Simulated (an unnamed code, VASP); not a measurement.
One calculation of AlAs, two programs

```
Al As
1.0
     4.03816    0.00000    0.00000
    -2.01908    3.49715    0.00000
     0.00000    0.00000   18.41728
Al As
2 2
Direct
  0.33333 0.66667 0.26924
  0.33333 0.66667 0.47169
  0.66667 0.33333 0.24434
  0.66667 0.33333 0.44679
```

Alike in both runs: task single point; functional PBE; dispersion D3(BJ); k mesh 9 × 9 × 1; occupations gaussian, width 0.05 eV; no spin polarisation.

|  | VASP | unnamed code |
| --- | --- | --- |
| version | VASP 6.6.1 | unnamed code |
| potentials or method | VASP PAW PBE potentials, release 64 (Al, As), cutoff 400 eV | scalar-relativistic, plane waves, PAW |
| valence electrons in the cell | 16 | 36 |

|  | VASP | unnamed code | unnamed code less VASP |
| --- | --- | --- | --- |
| gap on the k mesh at the Fermi level (eV) | 0.27 | 0.28 | +0.014 |
| least direct gap on the mesh (eV) | 0.27 | 0.28 | +0.014 |
| rms of the force components (eV/Å) | 0.149 | 0.147 | -0.0022 |

VASP's potentials hold 16 valence electrons a cell and the unnamed code's 36, so a difference there can come from the potentials and not from the codes.

How long it took:

|  | VASP | unnamed code |
| --- | --- | --- |
| wall time | not given | 9.1 s |
| run on | 1 core | 1 thread |
| processor | Intel Xeon 6975P-C (Granite Rapids) | Arm Neoverse V2 |
| launch command | `mpirun -np 1 vasp_std > vasp.out` | `dft run input.yaml --threads 1 --pin off --max-ram 3072MiB --backend cpu --events-out ev --progress --plain --runs-dir out` |

Each time is that of a single run on a shared host, so it is rough. A time includes anything else that the run computed. The unnamed code was a development build.
